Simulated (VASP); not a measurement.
Write the native input for VASP 6.6.1 that does the following.

- Task: single point
- Functional: LDA
- Potentials or basis: VASP PAW LDA potentials, release 64 (Ni)
- Cutoff: 600 eV
- k mesh: 15 × 15 × 10
- Occupations: fermi-dirac, width 0.1 eV
- Spin: no spin polarisation
- Dipole correction: no
- Further INCAR settings: ALGO = Normal; EDIFF = 1e-06; NBANDS = 17; ISYM = 0

The structure of Ni lies in POSCAR:

```
Ni
1.0
   -2.8689711766      2.8693822402      1.1841905167
    2.8693822402     -2.8689711766      1.1841905167
    1.4922226764      1.4922226764     -1.1834376530
Ni
2
Direct
    0.0000233866      0.9999766134      1.0000000000
    0.7499766134      0.2500233866      0.5000000000
```

These files were run (other wordings do the same):

INCAR

```
PREC = Accurate
ENCUT = 600
EDIFF = 1E-6
ISMEAR = -1
SIGMA = 0.1
LREAL = False
LASPH = True
NELM = 120
ALGO = Normal
ISIF = 2
LWAVE = False
LCHARG = False
GGA = CA
NBANDS = 17
ISYM = 0
GGA_COMPAT = False
```

KPOINTS

```
regular mesh
0
Gamma
  15 15 10
```

Potentials or basis: VASP PAW LDA potentials, release 64 (Ni).

Run with:

```sh
$ cat potpaw_LDA.64/Ni/POTCAR > POTCAR
$ mpirun -np 1 vasp_std > vasp.out
```

It gave:

```
Pressure               : -0.1 GPa
Band gap on the k mesh : zero (bands 10 and 11 overlap by 0.79 eV)
```

Caveat: the run has no spin polarisation.

Run time: 7 min on 1 thread of Oxide Virtual Turin-like Processor, with other jobs on the host, peak memory 0.46 GiB.
